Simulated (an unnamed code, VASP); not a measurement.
# One calculation of P, two programs

```
P
1.0
     3.38920    0.00000    0.00000
     0.00000   35.90436    0.00000
     0.00000    0.00000    4.77521
P
4
Direct
  0.00000 0.97140 0.59702
  0.00000 0.02860 0.40298
  0.50000 0.02860 0.09702
  0.50000 0.97140 0.90298
```

Change from the starting cell: equal strain along all axes, cell held, atoms relaxed: +3.0 %.

Alike in both runs: functional r2SCAN; k mesh 8 × 1 × 6; occupations gaussian, width 0.02 eV; no spin polarisation.

The unnamed code relaxed the structure, and its values are those at the end. VASP's run is a single point on that final structure, the one shown.

|  | VASP | unnamed code |
| --- | --- | --- |
| version | VASP 6.6.1 | unnamed code |
| potentials or method | VASP PAW PBE potentials, release 64 (P) | scalar-relativistic, plane waves, PAW |
| plane-wave cutoff (eV) | 520 | 500 |
| valence electrons in the cell | 20 | 20 |

The unnamed code gave:

* gap on the k mesh at the Fermi level (eV): 1.39
* least direct gap on the mesh (eV): 1.39
* rms of the force components (eV/Å): 0.000

Task: What did VASP give for the same quantities?

Result: gap on the k mesh at the Fermi level (eV): 1.41; least direct gap on the mesh (eV): 1.41; rms of the force components (eV/Å): 0.048.

VASP's potentials were made for PBE, not for r2SCAN. The unnamed code's warnings: stress scf threshold loose.

Run times:

- unnamed code: 106 s of wall time on 1 thread of an Arm Neoverse V2, started by `dft run input.yaml --threads 1 --pin off --max-ram 2560MiB --backend cpu --events-out ev --progress --plain --runs-dir out`.

Each time is that of a single run on a shared host, so it is rough. The unnamed code's time covers its whole relaxation, of 4 steps. The unnamed code was a development build.
